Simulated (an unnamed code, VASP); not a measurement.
## BaTiO3: VASP beside the unnamed code

The input INCAR:

```
SYSTEM = BaTiO3
PREC = Accurate ; ENCUT = 600
EDIFF = 1E-6 ; ISMEAR = 0
SIGMA = 0.02 ; LREAL = .False.
LASPH = .True. ; NELM = 200
ALGO = Normal ; ISIF = 2
LWAVE = .False. ; LCHARG = .False.
LMAXMIX = 4 ; LDAU = .True.
LDAUTYPE = 2 ; LDAUL = -1 2 -1
LDAUU = 0 4 0 ; LDAUJ = 0 0 0
LDAUPRINT = 1 ; GGA = PE
NBANDS = 28 ; GGA_COMPAT = .False.
```

File KPOINTS:

```
regular mesh
0
Gamma
  6 6 6
  0 0 0
```

File POSCAR:

```
BaTiO3
1.0
    3.9841000000      0.0000000000      0.0000000000
    0.0000000000      2.8370500000      2.8458000000
    0.0000000000     -2.8370500000      2.8458000000
Ba Ti O
1 1 3
Direct
    0.0000000000      0.0000000000      0.0000000000
    0.5000000000      0.5079000000      0.5079000000
    0.0000000000      0.4921000000      0.4921000000
    0.5000000000      0.5025100000      0.9937100000
    0.5000000000      0.9937100000      0.5025100000
```

Input for the unnamed code:

```yaml
crystal:
  lattice:
    - [3.9841, 0.0, 0.0]
    - [0.0, 2.83705, 2.8458]
    - [0.0, -2.83705, 2.8458]
  atoms:
    - { symbol: Ba, position: [0.0, 0.0, 0.0] }
    - { symbol: Ti, position: [0.5, 0.5079, 0.5079] }
    - { symbol: O, position: [0.0, 0.4921, 0.4921] }
    - { symbol: O, position: [0.5, 0.50251, 0.99371] }
    - { symbol: O, position: [0.5, 0.99371, 0.50251] }
basis:
  ecutwfc: 420
kpoints:
  mp_grid: { grid: [6, 6, 6] }
hamiltonian:
  xc: pbe
  hubbard: { sites: [{ species: Ti, l: d, u_eff: 4.0 }] }
scf:
  occupations: { method: gaussian, width: 0.02 }
output:
  forces: true
  stress: true
  eigenvalues: true
  populations: true
  write_density: true
  write_potential: true
  elf: true
  volumetric_format: npy
```

Alike in both runs: task single point; functional PBE; k mesh 6 × 6 × 6; occupations gaussian, width 0.02 eV; no spin polarisation; Hubbard terms Ti d U = 4.0 eV.

|  | VASP | unnamed code |
| --- | --- | --- |
| version | VASP 6.6.1 | unnamed code |
| potentials or method | VASP PAW PBE potentials, release 64 (Ba_sv, Ti_sv, O) | scalar-relativistic, plane waves, PAW |
| plane-wave cutoff (eV) | 600 | 420 |
| valence electrons in the cell | 40 | 40 |

The unnamed code gave:

| Property | Result |
| --- | --- |
| gap on the k mesh at the Fermi level (eV) | 2.30 |
| least direct gap on the mesh (eV) | 2.48 |
| pressure (GPa) | 3.2 |
| traceless stress, the component that is largest in VASP (GPa) | 0.69 |
| rms of the force components (eV/Å) | 0.057 |

Question: What did VASP give for the same quantities?

Answer: gap on the k mesh at the Fermi level (eV): 2.26; least direct gap on the mesh (eV): 2.47; pressure (GPa): 6.7; traceless stress, the component that is largest in VASP (GPa): 0.76; rms of the force components (eV/Å): 0.100.

The programs project onto different local orbitals, so the same U acts differently, and such runs can settle in different states. Atom by atom the forces differ by 0.095 eV/Å (rms over components).

Neither program's run includes spin-orbit coupling.

Time and hardware:

- unnamed code: 20 s of wall time on 1 thread of an Intel Xeon at 2.7 GHz, started by `dft run input.yaml --threads 1 --pin off --max-ram 2560MiB --backend cpu --events-out ev --progress --plain --runs-dir out`.

Each run was timed once on a shared host, so it is rough. A time includes anything else that the run computed. The unnamed code was a development build.
